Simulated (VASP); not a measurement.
Input of a VASP 6.6.1 run:

Contents of INCAR:

```
PREC = Accurate
ENCUT = 500
EDIFF = 1E-6
ISMEAR = 0
SIGMA = 0.1
LREAL = False
LASPH = True
NELM = 120
ALGO = Normal
ISIF = 2
LWAVE = False
LCHARG = True
GGA = PE
LELF = True
LVHAR = True
NBANDS = 28
GGA_COMPAT = False
```

Contents of KPOINTS:

```
Automatic mesh
0
Gamma
  6 6 1
```

The input POSCAR:

```
BP3
1.0
    3.2361486946      0.0000000000      0.0000000000
   -1.6180743473      2.8025869800      0.0000000000
    0.0000000000      0.0000000000     20.9849640183
B P
2 6
Direct
    0.3333333333      0.6666666667      0.2500000000
    0.6666666667      0.3333333333      0.7500000000
    0.0000000000      0.0000000000      0.2500000000
    1.0000000000      0.0000000000      0.7500000000
    0.3333333333      0.6666666667      0.4701906442
    0.6666666667      0.3333333333      0.9701906442
    0.3333333333      0.6666666667      0.0298093558
    0.6666666667      0.3333333333      0.5298093558
```

Potentials or basis: VASP PAW PBE potentials, release 64 (B, P).

Run with:

```console
$ cat potpaw_PBE.64/B/POTCAR potpaw_PBE.64/P/POTCAR > POTCAR
$ mpirun -np 1 vasp_std > vasp.out
```

(1) What does it give for the pressure?

(2) What does it give for the band gap on the k mesh?

(3) Estimate the largest force.

## Answers

(1) -0.1 GPa.

(2) 0.92 eV.

(3) 0.135 eV/Å.

Caveat: this functional lacks dispersion, which binds layers or chains, so the pressure and a relaxed spacing across them are unreliable.

Timing: the PBE single point behind this (8 atoms in its input) needed 52 s of wall time on one MPI rank of Intel Xeon 8481C. The host was shared, so the time is rough.
